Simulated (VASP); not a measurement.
# In (I4/mmm) in VASP: further runs

The runs below take In through single point, with PBE.

Everything below comes from runs of VASP 6.6.1. Logs are shortened: lines on timing, memory, paths and dates and some standing lists are left out, and cuts for length are marked.

### Step 1. The cell of the first run

It takes space group I4/mmm (No. 139, tetragonal). Conventional cell: a = 4.909 Å, b = 4.909 Å, c = 9.953 Å, α = 90.00°, β = 90.00°, γ = 90.00°.

### Step 2. Single point, PBE (atoms taken out)

INCAR reads:

```
SYSTEM = In
PREC = Accurate
ENCUT = 500
EDIFF = 1E-6
ISMEAR = 0
SIGMA = 0.1
LREAL = .False.
LASPH = .True.
NELM = 120
ALGO = Normal
ISIF = 2
LWAVE = .False.
LCHARG = .False.
GGA = PE
NBANDS = 12
GGA_COMPAT = .False.
```

KPOINTS reads:

```
Automatic mesh
0
Gamma
  6 6 6
  0 0 0
```

POSCAR reads:

```
In
1.0
   -2.4545567298      2.4545567298      4.9764201436
    2.4545567298     -2.4545567298      4.9764201436
    2.4545567298      2.4545567298     -4.9764201436
In
1
Direct
    0.0000000000      0.0000000000      0.0000000000
```

Potentials or basis: VASP PAW PBE potentials, release 64 (In_d).

Launch:

```
> cat potpaw_PBE.64/In_d/POTCAR > POTCAR
> mpirun -np 1 vasp_std > vasp.out
```

OUTCAR:

```text
SYSTEM = In
   PREC = Accurate
   ENCUT = 500
   EDIFF = 1E-6
   ISMEAR = 0
   LREAL = .False.
   LASPH = .True.
   NELM = 120
   ISIF = 2
   GGA = PE

 ion  position               nearest neighbor table
   1  0.000  0.000  0.000-

  LATTYP: Found a body centered tetragonal cell.
 ALAT       =     4.9091134596
 C/A-ratio  =     2.0274211157

  Lattice vectors:

 A1 = (  -2.4545567298,   2.4545567298,   4.9764201436)
 A2 = (   2.4545567298,  -2.4545567298,   4.9764201436)
 A3 = (   2.4545567298,   2.4545567298,  -4.9764201436)

Analysis of symmetry for initial positions (statically):
=====================================================================
 Subroutine PRICEL returns:
 Original cell was already a primitive cell.

 Routine SETGRP: Setting up the symmetry group for a
 body centered tetragonal supercell.

 Subroutine GETGRP returns: Found 16 space group operations
 (whereof 16 operations were pure point group operations)
 out of a pool of 16 trial point group operations.

The static configuration has the point symmetry D_4h.

Analysis of symmetry for dynamics (positions and initial velocities):
=====================================================================
 Subroutine PRICEL returns:
 Original cell was already a primitive cell.

 Routine SETGRP: Setting up the symmetry group for a
 body centered tetragonal supercell.

 Subroutine GETGRP returns: Found 16 space group operations
 (whereof 16 operations were pure point group operations)
 out of a pool of 16 trial point group operations.

The dynamic configuration has the point symmetry D_4h.

 Subroutine INISYM returns: Found 16 space group operations
 (whereof 16 operations are pure point group operations),
 and found     1 'primitive' translations

----------------------------------------------------------------------------------------

                                     Primitive cell

  volume of cell :     119.9287

  direct lattice vectors                    reciprocal lattice vectors
    -2.454556730  2.454556730  4.976420144     0.000000000  0.203702768  0.100473832
     2.454556730 -2.454556730  4.976420144     0.203702768  0.000000000  0.100473832
     2.454556730  2.454556730 -4.976420144     0.203702768  0.203702768  0.000000000

  length of vectors
     6.067491650  6.067491650  6.067491650     0.227133900  0.227133900  0.288079217

  position of ions in fractional coordinates (direct lattice)
     0.000000000  0.000000000  0.000000000

  ion indices of the primitive-cell ions
   primitive index   ion index
                 1           1

----------------------------------------------------------------------------------------

 KPOINTS: Automatic mesh

Automatic generation of k-mesh.
 Grid dimensions read from file:
 generate k-points for:    6    6    6

 Generating k-lattice:

  Cartesian coordinates                     Fractional coordinates (reciprocal lattice)
     0.000000000  0.033950461  0.016745639     0.166666667  0.000000000  0.000000000
     0.033950461  0.000000000  0.016745639     0.000000000  0.166666667  0.000000000
     0.033950461  0.033950461  0.000000000     0.000000000  0.000000000  0.166666667

  Length of vectors
     0.037855650  0.037855650  0.048013203

  Shift w.r.t. Gamma in fractional coordinates (k-lattice)
     0.000000000  0.000000000  0.000000000

 Subroutine IBZKPT returns following result:
 ===========================================

 Found     30 irreducible k-points:

 Following reciprocal coordinates:
            Coordinates               Weight
  0.000000  0.000000  0.000000      1.000000
  0.166667 -0.000000  0.000000      8.000000
  0.333333 -0.000000  0.000000      8.000000
  0.500000 -0.000000  0.000000      4.000000
  0.166667  0.166667  0.000000      8.000000
  0.333333  0.166667  0.000000     16.000000
[... 16 lines left out ...]
 -0.333333 -0.333333  0.166667      8.000000
 -0.166667 -0.333333  0.166667      8.000000
 [... further k-points ...]
   k-points           NKPTS =     30   k-points in BZ     NKDIM =     30   number of bands    NBANDS=     12
   number of dos      NEDOS =    301   number of ions     NIONS =      1
   total plane-waves  NPLWV = 110592
   dimension x,y,z NGX =    48 NGY =   48 NGZ =   48
   dimension x,y,z NGXF=    96 NGYF=   96 NGZF=   96
   ions per type =               1
   NGX,Y,Z   is equivalent  to a cutoff of  13.15, 13.15, 13.15 a.u.
   NGXF,Y,Z  is equivalent  to a cutoff of  26.30, 26.30, 26.30 a.u.
 SYSTEM =  In
   PREC   = accura    normal or accurate (medium, high low for compatibility)
   ISTART =      0    job   : 0-new  1-cont  2-samecut
   ICHARG =      2    charge: 1-file 2-atom 10-const
   ISPIN  =      1    spin polarized calculation?
   LNONCOLLINEAR =      F non collinear calculations
   LSORBIT =      F    spin-orbit coupling
   LASPH  =      T    aspherical Exc in radial PAW
   ENCUT  =  500.0 eV  36.75 Ry    6.06 a.u.  11.06 11.06 11.06*2*pi/ulx,y,z
   NELM   =    120;   NELMIN=  2; NELMDL= -5     # of ELM steps
   EDIFF  = 0.1E-05   stopping-criterion for ELM
   LREAL  =      F    real-space projection
   EDIFFG = 0.1E-04   stopping-criterion for IOM
   NSW    =      0    number of steps for IOM
   IBRION =     -1    ionic relax: 0-MD 1-quasi-New 2-CG
   NFREE  =      0    steps in history (QN), initial steepest desc. (CG)
   ISIF   =      2    stress and relaxation
   ISYM   =      2    0-nonsym 1-usesym 2-fastsym
   POTIM  = 0.5000    time-step for ionic-motion
   TEBEG  =    0.0;   TEEND  =   0.0 temperature during run
   PSTRESS=    0.0 pullay stress
   NELECT =      13.0000    total number of electrons
   NUPDOWN=      -1.0000    fix difference up-down
   EMIN   =  10.00;   EMAX   =-10.00  energy-range for DOS
   EFERMI =   0.00;   METHOD = LEGACY
   ISMEAR =     0;   SIGMA  =   0.10  broadening in eV -4-tet -1-fermi 0-gaus
   EFERMI_NEDOS =   21; number of points for ismear=-14 and -15
   IALGO  =     38    algorithm
   IMIX   =      4    mixing-type and parameters
     AMIX     =   0.40;   BMIX     =  1.00
     AMIX_MAG =   1.60;   BMIX_MAG =  1.00
  volume/ion in A,a.u.               =     119.93       809.32
  Fermi-wavevector in a.u.,A,eV,Ry     =   0.780575  1.475074  8.290003  0.609298
  Thomas-Fermi vector in A             =   1.883915
   LORBIT       =      0    0 simple, 1 ext, 2 COOP (PROOUT), +10 PAW based schemes
   GGA     = PE    functional components
   LHFCALC =     F    Hartree Fock is set to
   AEXX    =    0.0000 exact exchange contribution
   IVDW    =     0    specifies the selected vdW correction
   LEPSILON=     F    determine dielectric tensor
   LRPA    =     F    only Hartree local field effects (RPA)
 non-spin polarized calculation
 Gauss-broadening in eV      SIGMA  =   0.10
  energy-cutoff  :      500.00
  volume of cell :      119.93
 maximum number of plane-waves:      3070
 NGX is ok and might be reduce to    48
   NGX = 23   NGY = 23   NGZ = 23

 number of electron      12.9999999 magnetization

 Free energy of the ion-electron system (eV)
  ---------------------------------------------------
  ext. energy  EPLUGINS =         0.00000000
  ---------------------------------------------------
  free energy    TOTEN  =        -0.91666479 eV

  energy without entropy =       -0.89654771  energy(sigma->0) =       -0.90660625

 E-fermi :  -0.5856     XC(G=0):  -4.7688

 val. band max:       -0.6088305286   @ k =  -0.3333   0.3333   0.3333
 cond. band min:      -0.5753376909   @ k =  -0.3333   0.5000   0.1667
 fundamental gap:      0.0334928377
 Fermi energy:        -0.5856172439

 k-point     1 :       0.0000    0.0000    0.0000
  band No.  band energies     occupation
      1     -16.1325      2.00000
      2     -16.1176      2.00000
      3     -16.1176      2.00000
      4     -16.0847      2.00000
      5     -16.0779      2.00000
      6      -6.0065      2.00000
      7       0.7300      0.00000
      8       1.4860      0.00000
      9       1.4860      0.00000
     10       2.2799      0.00000
     11       4.9750      0.00000
     12       5.1718      0.00000

 k-point     2 :       0.1667   -0.0000    0.0000
  band No.  band energies     occupation
      1     -16.1321      2.00000
      2     -16.1180      2.00000
      3     -16.1175      2.00000
      4     -16.0834      2.00000
      5     -16.0783      2.00000
      6      -5.9123      2.00000
      7       0.3458      0.00000
      8       0.7675      0.00000
      9       1.5290      0.00000
     10       3.0043      0.00000
     11       4.7668      0.00000
     12       5.1901      0.00000

 k-point     3 :       0.3333   -0.0000    0.0000
  band No.  band energies     occupation
      1     -16.1312      2.00000
      2     -16.1188      2.00000
      3     -16.1174      2.00000
      4     -16.0808      2.00000
      5     -16.0791      2.00000
      6      -5.6989      2.00000
      7      -0.6438      1.58916
      8       0.4940      0.00000
      9       1.6244      0.00000
     10       3.1420      0.00000
     11       4.7245      0.00000
     12       5.5484      0.00000
[... 286 lines left out ...]
 k-point    23 :      -0.3333   -0.3333    0.1667
  band No.  band energies     occupation
      1     -16.1315      2.00000
      2     -16.1178      2.00000
      3     -16.1177      2.00000
      4     -16.0822      2.00000
      5     -16.0787      2.00000
      6      -5.7151      2.00000
      7      -0.5238      0.38233
      8       0.5669      0.00000
      9       0.6015      0.00000
     10       4.5897      0.00000
     11       4.6893      0.00000
     12       5.5223      0.00000

 k-point    24 :      -0.1667   -0.3333    0.1667
  band No.  band energies     occupation
      1     -16.1320      2.00000
      2     -16.1178      2.00000
      3     -16.1174      2.00000
      4     -16.0835      2.00000
      5     -16.0783      2.00000
      6      -5.8321      2.00000
      7      -0.3387      0.00048
      8       0.6033      0.00000
      9       1.4146      0.00000
     10       3.7792      0.00000
     11       4.4695      0.00000
     12       5.3127      0.00000

 [... further k-points ...]

------------------------ aborting loop because EDIFF is reached ----------------------------------------

  FORCE on cell =-STRESS in cart. coord.  units (eV):
  Direction    XX          YY          ZZ          XY          YZ          ZX
  --------------------------------------------------------------------------------------
  -------------------------------------------------------------------------------------
  Total       -1.1359850     -1.1359850     -0.6980685      0.0000000      0.0000000      0.0000000
  in kB      -15.1760932    -15.1760932     -9.3257866      0.0000000      0.0000000      0.0000000
  external PRESSURE =     -13.2259910 kB  Pullay stress =       0.0000000 kB

 VOLUME and BASIS-vectors are now :
 -----------------------------------------------------------------------------
  energy-cutoff  :      500.00
  volume of cell :      119.93
      direct lattice vectors                 reciprocal lattice vectors
    -2.454556730  2.454556730  4.976420144     0.000000000  0.203702768  0.100473832
     2.454556730 -2.454556730  4.976420144     0.203702768  0.000000000  0.100473832
     2.454556730  2.454556730 -4.976420144     0.203702768  0.203702768  0.000000000

 POSITION                                       TOTAL-FORCE (eV/Angst)
 -----------------------------------------------------------------------------------
      0.00000      0.00000      0.00000         0.000000      0.000000     -0.000000
 -----------------------------------------------------------------------------------
    total drift:                               -0.000000      0.000000      0.000000

  FREE ENERGIE OF THE ION-ELECTRON SYSTEM (eV)
  ---------------------------------------------------
  free  energy   TOTEN  =        -0.9166647877 eV

  energy  without entropy=       -0.8965477067  energy(sigma->0) =       -0.90660625
```

It took 87 s on 1 thread of Intel Xeon 8259CL, shared host; peak memory 0.32 GiB.

What came out:

| Property | Result |
| --- | --- |
| Free energy | -0.9167 eV |
| Pressure | -1.3 GPa |
| Band gap on the k mesh | zero (an odd number of electrons rules out a gap without spin polarisation) |

Stress tensor (GPa, compression positive):
```
-1.52  0.00  0.00
 0.00 -1.52  0.00
 0.00  0.00 -0.93
```

Caveat: the cell differs from its parent crystal (atoms taken out); spin-orbit coupling is left out, which moves the levels of the heavy elements.

### Step 3. Single point, PBE (atoms taken out, then relaxed in part)

INCAR reads:

```
PREC = Accurate ; ENCUT = 500
EDIFF = 1E-6 ; ISMEAR = 0
SIGMA = 0.1 ; LREAL = False
LASPH = True ; NELM = 120
ALGO = Normal ; ISIF = 2
LWAVE = False ; LCHARG = False
GGA = PE ; NBANDS = 12
GGA_COMPAT = False
```

KPOINTS reads:

```
Automatic mesh
0
Gamma
  14 14 14
```

POSCAR reads:

```
In
1.0
   -1.6444699399      1.6444699399      2.5339947141
    1.6444699399     -1.6444699399      2.5339947141
    1.6444699399      1.6444699399     -2.5339947141
In
1
Direct
    0.0000000000      0.0000000000      0.0000000000
```

Potentials or basis: VASP PAW PBE potentials, release 64 (In_d).

Launch:

```
> cat potpaw_PBE.64/In_d/POTCAR > POTCAR
> mpirun -np 1 vasp_std > vasp.out
```

OUTCAR:

```text
PREC = Accurate
   ENCUT = 500
   EDIFF = 1E-6
   ISMEAR = 0
   LREAL = False
   LASPH = True
   NELM = 120
   ISIF = 2
   GGA = PE

 ion  position               nearest neighbor table
   1  0.000  0.000  0.000-

  LATTYP: Found a body centered tetragonal cell.
 ALAT       =     3.2889398798
 C/A-ratio  =     1.5409188412

  Lattice vectors:

 A1 = (  -1.6444699399,   1.6444699399,   2.5339947141)
 A2 = (   1.6444699399,  -1.6444699399,   2.5339947141)
 A3 = (   1.6444699399,   1.6444699399,  -2.5339947141)

Analysis of symmetry for initial positions (statically):
=====================================================================
 Subroutine PRICEL returns:
 Original cell was already a primitive cell.

 Routine SETGRP: Setting up the symmetry group for a
 body centered tetragonal supercell.

 Subroutine GETGRP returns: Found 16 space group operations
 (whereof 16 operations were pure point group operations)
 out of a pool of 16 trial point group operations.

The static configuration has the point symmetry D_4h.

Analysis of symmetry for dynamics (positions and initial velocities):
[... 161 lines left out ...]
 cond. band min:       7.0358843037   @ k =  -0.2857   0.4286   0.0714
 fundamental gap:      0.0039238162
 Fermi energy:         7.0347953123

 k-point     1 :       0.0000    0.0000    0.0000
  band No.  band energies     occupation
      1      -7.6621      2.00000
      2      -7.5537      2.00000
      3      -7.5537      2.00000
      4      -7.4988      2.00000
      5      -7.3874      2.00000
      6      -2.2251      2.00000
      7      17.1303      0.00000
      8      17.1303      0.00000
      9      17.2891      0.00000
     10      18.5018      0.00000
     11      20.5575      0.00000
     12      20.7392      0.00000
[... 331 lines left out ...]
 k-point    24 :       0.2857    0.1429   -0.0000
  band No.  band energies     occupation
      1      -7.5947      2.00000
      2      -7.5783      2.00000
      3      -7.5130      2.00000
      4      -7.4070      2.00000
      5      -7.3604      2.00000
      6       0.4914      2.00000
      7       8.0835      0.00000
      8      12.1344      0.00000
      9      14.7142      0.00000
     10      17.7628      0.00000
     11      19.3351      0.00000
     12      21.0606      0.00000

 [... further k-points ...]
[... 5 lines left out ...]
  --------------------------------------------------------------------------------------
  -------------------------------------------------------------------------------------
  Total       -0.0019172     -0.0019172     -0.0050163      0.0000000      0.0000000      0.0000000
  in kB       -0.1120630     -0.1120630     -0.2932089      0.0000000      0.0000000      0.0000000
  external PRESSURE =      -0.1724449 kB  Pullay stress =       0.0000000 kB

 VOLUME and BASIS-vectors are now :
 -----------------------------------------------------------------------------
  energy-cutoff  :      500.00
  volume of cell :       27.41
      direct lattice vectors                 reciprocal lattice vectors
    -1.644469940  1.644469940  2.533994714     0.000000000  0.304049340  0.197316907
     1.644469940 -1.644469940  2.533994714     0.304049340  0.000000000  0.197316907
     1.644469940  1.644469940 -2.533994714     0.304049340  0.304049340  0.000000000

 POSITION                                       TOTAL-FORCE (eV/Angst)
 -----------------------------------------------------------------------------------
      0.00000      0.00000      0.00000         0.000000      0.000000      0.000000
 -----------------------------------------------------------------------------------
    total drift:                               -0.000000     -0.000000     -0.000000

  FREE ENERGIE OF THE ION-ELECTRON SYSTEM (eV)
  ---------------------------------------------------
  free  energy   TOTEN  =        -2.5626408152 eV

  energy  without entropy=       -2.5605018754  energy(sigma->0) =       -2.56157135
```

OSZICAR:

```text
N       E                     dE             d eps       ncg     rms          rms(c)
DAV:   1     0.774748712262E+02    0.77475E+02   -0.61014E+03  5944   0.131E+03
DAV:   2     0.118620870045E+01   -0.76289E+02   -0.74391E+02  6084   0.288E+02
DAV:   3    -0.249717330016E+01   -0.36834E+01   -0.36732E+01  7052   0.637E+01
DAV:   4    -0.258315261298E+01   -0.85979E-01   -0.85957E-01  7396   0.982E+00
DAV:   5    -0.258711208202E+01   -0.39595E-02   -0.39593E-02  8164   0.185E+00    0.208E+00
DAV:   6    -0.256663682433E+01    0.20475E-01   -0.33646E-02  7456   0.366E+00    0.104E+00
DAV:   7    -0.256283492316E+01    0.38019E-02   -0.10765E-02  7616   0.191E+00    0.239E-01
DAV:   8    -0.256263283846E+01    0.20208E-03   -0.85404E-04  8016   0.484E-01    0.306E-02
DAV:   9    -0.256263998778E+01   -0.71493E-05   -0.13906E-05  8208   0.492E-02    0.142E-02
DAV:  10    -0.256264081517E+01   -0.82739E-06   -0.12506E-06  6620   0.112E-02
   1 F= -.25626408E+01 E0= -.25615713E+01  d E =-.213894E-02
```

It took 1.7 min on 1 thread of Intel Xeon 8259CL, shared host; peak memory 0.21 GiB.

Results:

| Quantity | Value |
| --- | --- |
| Free energy | -2.5626 eV |
| Pressure | 0.0 GPa |
| Band gap on the k mesh | zero (an odd number of electrons rules out a gap without spin polarisation) |

Caveat: the cell differs from its parent crystal (atoms taken out, then relaxed in part); spin-orbit coupling is left out, which moves the levels of the heavy elements.
